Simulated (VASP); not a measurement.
# Pb (Fm-3m) in VASP: notebook, part 2 of 2

VASP 6.6.1. Earlier steps stand in the parts before.

## Step 3: Single point, PBE

This run uses another cell than the first one, of 31.54 Å³/atom.

File INCAR:

```
SYSTEM = Pb
PREC     = Accurate       ! precision mode
ENCUT    = 500            ! plane-wave cutoff, eV
EDIFF    = 1E-6           ! SCF threshold, eV
ISMEAR   = -1             ! smearing method
SIGMA    = 0.05           ! smearing width, eV
LREAL    = .False.        ! projectors in reciprocal space
LASPH    = .True.         ! aspherical terms in the spheres
NELM     = 120            ! most SCF steps
ALGO     = Normal         ! electronic algorithm
ISIF     = 2              ! what is computed and relaxed
LWAVE    = .False.        ! write WAVECAR
LCHARG   = .False.        ! write CHGCAR
GGA      = PE             ! functional
NBANDS   = 36             ! bands
GGA_COMPAT= .False.
```

File KPOINTS:

```
regular mesh
0
Gamma
  4 4 4
  0 0 0
```

File POSCAR:

```
Pb
1.0
    5.0154948685      0.0000000000      0.0000000000
    0.0000000000      5.0154948685      0.0000000000
    0.0000000000      0.0000000000      5.0154948685
Pb
4
Direct
    0.0000000000      0.0000000000      0.0000000000
    0.0000000000      0.5000000000      0.5000000000
    0.5000000000      0.0000000000      0.5000000000
    0.5000000000      0.5000000000      0.0000000000
```

Potentials or basis: VASP PAW PBE potentials, release 64 (Pb_d).

The run is started by

```bash
cat potpaw_PBE.64/Pb_d/POTCAR > POTCAR
mpirun -np 1 vasp_std > vasp.out
```

OUTCAR:

```text
SYSTEM = Pb
   PREC = Accurate
   ENCUT = 500
   EDIFF = 1E-6
   ISMEAR = -1
   LREAL = .False.
   LASPH = .True.
   NELM = 120
   ISIF = 2
   GGA = PE

 ion  position               nearest neighbor table
   1  0.000  0.000  0.000-   2 3.55   3 3.55   4 3.55   2 3.55   3 3.55   2 3.55   4 3.55   2 3.55
                             3 3.55   4 3.55   3 3.55   4 3.55
   2  0.000  0.500  0.500-   1 3.55   3 3.55   4 3.55   1 3.55   4 3.55   1 3.55   3 3.55   1 3.55
                             3 3.55   4 3.55   4 3.55   3 3.55
   3  0.500  0.000  0.500-   1 3.55   2 3.55   4 3.55   1 3.55   4 3.55   2 3.55   4 3.55   4 3.55
                             1 3.55   2 3.55   1 3.55   2 3.55
   4  0.500  0.500  0.000-   1 3.55   2 3.55   3 3.55   2 3.55   3 3.55   1 3.55   3 3.55   3 3.55
                             1 3.55   2 3.55   2 3.55   1 3.55

  LATTYP: Found a simple cubic cell.
 ALAT       =     5.0154948685

  Lattice vectors:

 A1 = (   5.0154948685,   0.0000000000,   0.0000000000)
 A2 = (   0.0000000000,   5.0154948685,   0.0000000000)
 A3 = (   0.0000000000,   0.0000000000,   5.0154948685)

Analysis of symmetry for initial positions (statically):
=====================================================================
 Subroutine PRICEL returns following result:

  LATTYP: Found a face centered cubic cell.
 ALAT       =     5.0154948685

  Lattice vectors:

 A1 = (   2.5077474343,  -2.5077474343,   0.0000000000)
 A2 = (   2.5077474343,   0.0000000000,   2.5077474342)
 A3 = (   0.0000000000,  -2.5077474343,   2.5077474343)

   4 primitive cells build up your supercell.

 Routine SETGRP: Setting up the symmetry group for a
 simple cubic supercell.

 Subroutine GETGRP returns: Found 48 space group operations
 (whereof 48 operations were pure point group operations)
 out of a pool of 48 trial point group operations.

The static configuration has the point symmetry O_h .

Analysis of symmetry for dynamics (positions and initial velocities):
=====================================================================
 Subroutine PRICEL returns following result:

  LATTYP: Found a face centered cubic cell.
 ALAT       =     5.0154948685

  Lattice vectors:

 A1 = (   2.5077474343,  -2.5077474343,   0.0000000000)
 A2 = (   2.5077474343,   0.0000000000,   2.5077474342)
 A3 = (   0.0000000000,  -2.5077474343,   2.5077474343)

   4 primitive cells build up your supercell.

 Routine SETGRP: Setting up the symmetry group for a
 simple cubic supercell.

 Subroutine GETGRP returns: Found 48 space group operations
 (whereof 48 operations were pure point group operations)
 out of a pool of 48 trial point group operations.

The dynamic configuration has the point symmetry O_h .

 Subroutine INISYM returns: Found 48 space group operations
 (whereof 48 operations are pure point group operations),
 and found     4 'primitive' translations

----------------------------------------------------------------------------------------

                                     Primitive cell

  volume of cell :      31.5414

  direct lattice vectors                    reciprocal lattice vectors
     2.507747434 -2.507747434  0.000000000     0.199382120 -0.199382120 -0.199382120
     2.507747434  0.000000000  2.507747434     0.199382120  0.199382120  0.199382120
[... 38 lines left out ...]
 Following reciprocal coordinates:
            Coordinates               Weight
  0.000000  0.000000  0.000000      1.000000
  0.250000  0.000000  0.000000      6.000000
  0.500000  0.000000  0.000000      3.000000
  0.250000  0.250000  0.000000     12.000000
  0.500000  0.250000  0.000000     12.000000
  0.500000  0.500000  0.000000      3.000000
  0.250000  0.250000  0.250000      8.000000
  0.500000  0.250000  0.250000     12.000000
  0.500000  0.500000  0.250000      6.000000
  0.500000  0.500000  0.500000      1.000000
   k-points           NKPTS =     10   k-points in BZ     NKDIM =     10   number of bands    NBANDS=     36
   number of dos      NEDOS =    301   number of ions     NIONS =      4
   total plane-waves  NPLWV =  64000
   dimension x,y,z NGX =    40 NGY =   40 NGZ =   40
   dimension x,y,z NGXF=    80 NGYF=   80 NGZF=   80
   ions per type =               4
   NGX,Y,Z   is equivalent  to a cutoff of  13.26, 13.26, 13.26 a.u.
   NGXF,Y,Z  is equivalent  to a cutoff of  26.52, 26.52, 26.52 a.u.
 SYSTEM =  Pb
   PREC   = accura    normal or accurate (medium, high low for compatibility)
   ISTART =      0    job   : 0-new  1-cont  2-samecut
   ICHARG =      2    charge: 1-file 2-atom 10-const
   ISPIN  =      1    spin polarized calculation?
   LNONCOLLINEAR =      F non collinear calculations
   LSORBIT =      F    spin-orbit coupling
   LASPH  =      T    aspherical Exc in radial PAW
   ENCUT  =  500.0 eV  36.75 Ry    6.06 a.u.   9.14  9.14  9.14*2*pi/ulx,y,z
   NELM   =    120;   NELMIN=  2; NELMDL= -5     # of ELM steps
   EDIFF  = 0.1E-05   stopping-criterion for ELM
   LREAL  =      F    real-space projection
   EDIFFG = 0.1E-04   stopping-criterion for IOM
   NSW    =      0    number of steps for IOM
   IBRION =     -1    ionic relax: 0-MD 1-quasi-New 2-CG
   NFREE  =      0    steps in history (QN), initial steepest desc. (CG)
   ISIF   =      2    stress and relaxation
   ISYM   =      2    0-nonsym 1-usesym 2-fastsym
   POTIM  = 0.5000    time-step for ionic-motion
   TEBEG  =    0.0;   TEEND  =   0.0 temperature during run
   PSTRESS=    0.0 pullay stress
   NELECT =      56.0000    total number of electrons
   NUPDOWN=      -1.0000    fix difference up-down
   EMIN   =  10.00;   EMAX   =-10.00  energy-range for DOS
   EFERMI =   0.00;   METHOD = LEGACY
   ISMEAR =    -1;   SIGMA  =   0.05  broadening in eV -4-tet -1-fermi 0-gaus
   EFERMI_NEDOS =   21; number of points for ismear=-14 and -15
   IALGO  =     38    algorithm
   IMIX   =      4    mixing-type and parameters
     AMIX     =   0.40;   BMIX     =  1.00
     AMIX_MAG =   1.60;   BMIX_MAG =  1.00
  volume/ion in A,a.u.               =      31.54       212.85
  Fermi-wavevector in a.u.,A,eV,Ry     =   1.248793  2.359876 21.218060  1.559483
  Thomas-Fermi vector in A             =   2.382863
   LORBIT       =      0    0 simple, 1 ext, 2 COOP (PROOUT), +10 PAW based schemes
   GGA     = PE    functional components
   LHFCALC =     F    Hartree Fock is set to
   AEXX    =    0.0000 exact exchange contribution
   IVDW    =     0    specifies the selected vdW correction
   LEPSILON=     F    determine dielectric tensor
   LRPA    =     F    only Hartree local field effects (RPA)
 non-spin polarized calculation
  energy-cutoff  :      500.00
  volume of cell :      126.17
 maximum number of plane-waves:      3220
 NGX is ok and might be reduce to    40

 number of electron      56.0000018 magnetization

 Free energy of the ion-electron system (eV)
  ---------------------------------------------------
  ext. energy  EPLUGINS =         0.00000000
  ---------------------------------------------------
  free energy    TOTEN  =       -14.38812052 eV

  energy without entropy =      -14.35602282  energy(sigma->0) =      -14.37207167

 E-fermi :   7.2942     XC(G=0): -10.0018

 val. band max:        7.1408310498   @ k =   0.5000   0.0000   0.0000
 cond. band min:       7.2988804795   @ k =   0.5000   0.5000   0.0000
 fundamental gap:      0.1580494297
 Fermi energy:         7.2942062683

 k-point     1 :       0.0000    0.0000    0.0000
  band No.  band energies     occupation
      1     -10.3578      2.00000
      2     -10.3578      2.00000
      3     -10.3578      2.00000
      4     -10.2761      2.00000
      5     -10.2761      2.00000
      6     -10.2761      2.00000
[... 379 lines left out ...]
     35      12.2071      0.00000
     36      12.2071      0.00000

------------------------ aborting loop because EDIFF is reached ----------------------------------------

  FORCE on cell =-STRESS in cart. coord.  units (eV):
  Direction    XX          YY          ZZ          XY          YZ          ZX
  --------------------------------------------------------------------------------------
  -------------------------------------------------------------------------------------
  Total       -0.0520159     -0.0520159     -0.0520159     -0.0000000      0.0000000     -0.0000000
  in kB       -0.6605499     -0.6605499     -0.6605499     -0.0000000      0.0000000     -0.0000000
  external PRESSURE =      -0.6605499 kB  Pullay stress =       0.0000000 kB

 VOLUME and BASIS-vectors are now :
 -----------------------------------------------------------------------------
  energy-cutoff  :      500.00
  volume of cell :      126.17
      direct lattice vectors                 reciprocal lattice vectors
     5.015494869  0.000000000  0.000000000     0.199382120  0.000000000  0.000000000
     0.000000000  5.015494869  0.000000000     0.000000000  0.199382120  0.000000000
     0.000000000  0.000000000  5.015494869     0.000000000  0.000000000  0.199382120

 POSITION                                       TOTAL-FORCE (eV/Angst)
 -----------------------------------------------------------------------------------
      0.00000      0.00000      0.00000        -0.000000      0.000000      0.000000
      0.00000      2.50775      2.50775         0.000000      0.000000     -0.000000
      2.50775      0.00000      2.50775        -0.000000     -0.000000     -0.000000
      2.50775      2.50775      0.00000         0.000000     -0.000000      0.000000
 -----------------------------------------------------------------------------------
    total drift:                               -0.000000     -0.000000     -0.000000

  FREE ENERGIE OF THE ION-ELECTRON SYSTEM (eV)
  ---------------------------------------------------
  free  energy   TOTEN  =       -14.3881205219 eV

  energy  without entropy=      -14.3560228179  energy(sigma->0) =      -14.37207167
```

Run time: 42 s. Hardware: 1 thread of Intel Xeon (Emerald Rapids), shared host; peak memory 0.25 GiB.

What came out:

```yaml
Free_energy: -14.3881 eV
Pressure: -0.1 GPa
Band_gap_on_the_k_mesh: zero (bands 28 and 29 overlap by 1.71 eV)
```

Levels at points of the mesh, in eV from the Fermi level:
```
           k point  band 24  band 25  band 26  band 27  band 28  band 29  band 30  band 31  band 32  band 33
(0.00, 0.00, 0.00)    -7.23    -3.57    -3.57    -3.57     1.56     1.56     1.56     1.56     1.56     1.56
(0.50, 0.00, 0.00)    -7.13    -1.75    -1.75    -1.75    -1.75    -0.15    -0.15     1.61     1.61     3.39
(0.50, 0.50, 0.00)    -9.06    -1.54    -1.54    -1.54    -1.54     0.00     0.00     0.00     0.00     4.73
(0.50, 0.50, 0.50)    -8.55    -4.46    -4.46    -4.46    -4.46     4.91     4.91     4.91     4.91     4.91
```

Caveat: spin-orbit coupling is left out, which moves the levels of the heavy elements.

The gap in the log of VASP goes by the Fermi energy; the results here count the filled bands.